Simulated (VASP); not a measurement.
Here is a VASP 6.6.1 calculation.

File INCAR:

```
ALGO = Normal
EDIFF = 1E-7
EDIFFG = -0.02
ENCUT = 650
GGA = PE
GGA_COMPAT = False
IBRION = 2
ISIF = 2
ISMEAR = 0
KPAR = 4
LASPH = True
LCHARG = False
LREAL = False
LWAVE = False
NELM = 120
NELMIN = 4
NSW = 70
PREC = Accurate
SIGMA = 0.05
```

File KPOINTS:

```
k-points
0
Gamma
  8 8 2
```

File POSCAR:

```
LiMgOF
1.0
    2.9422714537      0.0000000000      0.0000000000
    0.0000000000      2.9422714537      0.0000000000
    0.0000000000      0.0000000000     16.6282973107
Li F Mg O
4 4 4 4
Direct
    0.0000000000      0.0000000000      0.0000000000
    0.5000000000      0.5000000000      0.1200774927
    0.0000000000      0.0000000000      0.2401549853
    0.5000000000      0.5000000000      0.3602324780
    0.5000000000      0.5000000000      0.0000000000
    0.0000000000      0.0000000000      0.1200774927
    0.5000000000      0.5000000000      0.2401549853
    0.0000000000      0.0000000000      0.3602324780
    0.0000000000      0.0000000000      0.4803099706
    0.5000000000      0.5000000000      0.6102324780
    0.0000000000      0.0000000000      0.7401549853
    0.5000000000      0.5000000000      0.8700774927
    0.5000000000      0.5000000000      0.4803099706
    0.0000000000      0.0000000000      0.6102324780
    0.5000000000      0.5000000000      0.7401549853
    0.0000000000      0.0000000000      0.8700774927
```

Potentials or basis: VASP PAW PBE potentials, release 64 (Li_sv, F, Mg, O).

Command:

```console
$ cat potpaw_PBE.64/Li_sv/POTCAR potpaw_PBE.64/F/POTCAR potpaw_PBE.64/Mg/POTCAR potpaw_PBE.64/O/POTCAR > POTCAR
$ mpirun -np 4 vasp_std > vasp.out
```

Question: Estimate the energy gained by relaxing.

Answer: 3.8 meV/atom.

Question: Estimate the band gap on the k mesh.

Answer: 5.13 eV.

Final structure:
```cif
data_structure
_symmetry_space_group_name_H-M 'P 1'
_symmetry_Int_Tables_number 1
_cell_length_a 2.9423
_cell_length_b 2.9423
_cell_length_c 16.6283
_cell_angle_alpha 90.000
_cell_angle_beta 90.000
_cell_angle_gamma 90.000
_cell_volume 143.95
loop_
_atom_site_label
_atom_site_type_symbol
_atom_site_fract_x
_atom_site_fract_y
_atom_site_fract_z
_atom_site_occupancy
Li1 Li 0.00000 0.00000 0.99562 1
Li2 Li 0.50000 0.50000 0.11828 1
Li3 Li 0.00000 0.00000 0.23723 1
Li4 Li 0.50000 0.50000 0.35950 1
F1 F 0.50000 0.50000 0.99845 1
F2 F 0.00000 0.00000 0.11779 1
F3 F 0.50000 0.50000 0.23800 1
F4 F 0.00000 0.00000 0.35676 1
Mg1 Mg 0.00000 0.00000 0.48433 1
Mg2 Mg 0.50000 0.50000 0.61274 1
Mg3 Mg 0.00000 0.00000 0.74253 1
Mg4 Mg 0.50000 0.50000 0.87075 1
O1 O 0.50000 0.50000 0.48270 1
O2 O 0.00000 0.00000 0.61307 1
O3 O 0.50000 0.50000 0.74230 1
O4 O 0.00000 0.00000 0.87243 1
```

The PBE relaxation behind this (16 atoms in its input) needed 10 min of wall time on 4 MPI ranks of Intel Xeon Platinum 8375C (Ice Lake). The host was shared with other jobs, which can slow a run.
